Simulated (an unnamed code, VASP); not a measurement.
## One calculation of AlAs, two programs

```
As Al
1.0
     0.00000    2.77262    2.77262
     2.77262    0.00000    2.77262
     2.77262    2.77262    0.00000
As Al
1 1
Direct
  0.25000 0.25000 0.25000
  0.00000 0.00000 0.00000
```

Alike in both runs: task single point; functional revPBE; dispersion D4; k mesh 8 × 8 × 8; occupations fermi-dirac, width 0.1 eV; no spin polarisation.

```csv
,VASP,unnamed code
version,VASP 6.6.1,unnamed code
potentials or method,"VASP PAW PBE potentials, release 64 (As, Al)",unnamed-code PAW
plane-wave cutoff (eV),500,420
valence electrons in the cell,8,18
```

VASP gave:

- gap on the k mesh at the Fermi level (eV): 1.37
- least direct gap on the mesh (eV): 2.66
- pressure (GPa): 4.6

Task: What did the unnamed code give for the same quantities?

Result: gap on the k mesh at the Fermi level (eV): 1.38; least direct gap on the mesh (eV): 2.65; pressure (GPa): 4.4.

VASP's potentials were made for PBE, not for revPBE. VASP's potentials hold 8 valence electrons a cell and the unnamed code's 18, so a difference there can come from the potentials and not from the codes.

Cost of the runs:

- unnamed code: 2.3 s of wall time on 1 thread of an Intel Xeon at 2.3 GHz, started by `dft run input.yaml --threads 1 --pin off --max-ram 3584MiB --backend cpu --events-out ev --progress --plain --runs-dir out`.

Each time is that of a single run on a shared host, so it is rough. A time includes anything else that the run computed. The unnamed code was a development build.
